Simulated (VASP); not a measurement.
Set up this calculation in VASP 6.6.1, as the native input.

| Quantity | Value |
| --- | --- |
| Task | single point |
| Functional | LDA |
| Potentials or basis | VASP PAW LDA potentials, release 64 (Li_sv) |
| Cutoff | 750 eV |
| k mesh | 14 × 14 × 8 |
| Occupations | fermi-dirac, width 0.05 eV |
| Spin | no spin polarisation |
| Dipole correction | no |
| Further INCAR settings | ALGO = Normal; EDIFF = 1e-06; NBANDS = 10 |

The structure of Li lies in POSCAR:

```
Li
1.0
    2.7328763688      0.0000000000      0.0000000000
   -1.3664381844      2.3667403608      0.0000000000
    0.0000000000      0.0000000000      4.4565755858
Li
2
Direct
    0.3333333333      0.6666666667      0.2500000000
    0.6666666667      0.3333333333      0.7500000000
```

This isn't the form of Li at room conditions, which is bcc.

One way to write it, as run:

INCAR

```
PREC = Accurate
ENCUT = 750
EDIFF = 1E-6
ISMEAR = -1
SIGMA = 0.05
LREAL = False
LASPH = True
NELM = 120
ALGO = Normal
ISIF = 2
LWAVE = False
LCHARG = False
GGA = CA
NBANDS = 10
GGA_COMPAT = False
```

KPOINTS

```
regular mesh
0
Gamma
  14 14 8
```

Potentials or basis: VASP PAW LDA potentials, release 64 (Li_sv).

Command:

```bash
$ cat potpaw_LDA.64/Li_sv/POTCAR > POTCAR
$ mpirun -np 1 vasp_std > vasp.out
```

It gave:

| Quantity | Value |
| --- | --- |
| Pressure | 6.3 GPa |
| Band gap on the k mesh | zero (bands 3 and 4 overlap by 4.88 eV) |

Caveat: the cell stands under pressure.

Run time: 32 s on 1 thread of Intel(R) Xeon(R) Processor (Emerald Rapids), on a shared host, peak memory 0.16 GiB.
